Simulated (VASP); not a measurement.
Input of a VASP 6.6.1 run:

File POSCAR:

```
WSe2
1.0
    3.4145691052      0.0000000000      0.0000000000
   -1.7072845526      2.9571035881      0.0000000000
    0.0000000000      0.0000000000     13.5316160823
W Se
2 4
Direct
    0.6666666667      0.3333333333      0.7500000000
    0.3333333333      0.6666666667      0.2500000000
    0.3333333333      0.6666666667      0.8703078382
    0.6666666667      0.3333333333      0.3703078382
    0.3333333333      0.6666666667      0.6296921618
    0.6666666667      0.3333333333      0.1296921618
```

The input INCAR.step1:

```
ALGO = Normal ; EDIFF = 1E-4
ENCUT = 520 ; GGA = PE
ISMEAR = 0 ; LASPH = True
LCHARG = False ; LREAL = False
LWAVE = True ; NBANDS = 35
NELM = 80 ; PREC = Accurate
SIGMA = 0.02
```

Contents of INCAR.step2:

```
ALGO = Normal ; EDIFF = 1E-7
ENCUT = 520 ; ISIF = 2
ISMEAR = 0 ; ISTART = 1
LASPH = True ; LCHARG = True
LELF = True ; LMIXTAU = True
LREAL = False ; LVHAR = True
LWAVE = False ; METAGGA = R2SCAN
NBANDS = 35 ; NELM = 80
PREC = Accurate ; SIGMA = 0.02
```

File KPOINTS:

```
k-points
0
Gamma
  12 12 2
```

Potentials or basis: VASP PAW PBE potentials, release 64 (W_sv, Se).

Launch:

```console
$ cat potpaw_PBE.64/W_sv/POTCAR potpaw_PBE.64/Se/POTCAR > POTCAR
$ cp INCAR.step1 INCAR
$ mpirun -np 1 vasp_std > vasp.out
$ cp INCAR.step2 INCAR
$ mpirun -np 1 vasp_std > vasp.out
```

Question: What does it give for the band gap on the k mesh?

Answer: 0.81 eV (least direct gap 1.26 eV).

Question: Predict the largest force.

Answer: 0.038 eV/Å.

Stress tensor (GPa, compression positive):
```
-5.89  0.00  0.00
 0.00 -5.89  0.00
 0.00  0.00  0.27
```

Caveat: the stress differs along the axes, from -6 to 0 GPa; the PAW data sets were made with another functional, which shifts forces and pressure a little; spin-orbit coupling is left out, which moves the levels of the heavy elements. A k mesh can miss the band edges.

Run time: the r2SCAN single point behind this (6 atoms in its input) took 27 min on one MPI rank of Intel Xeon 8259CL. The host was shared, so the time is rough.
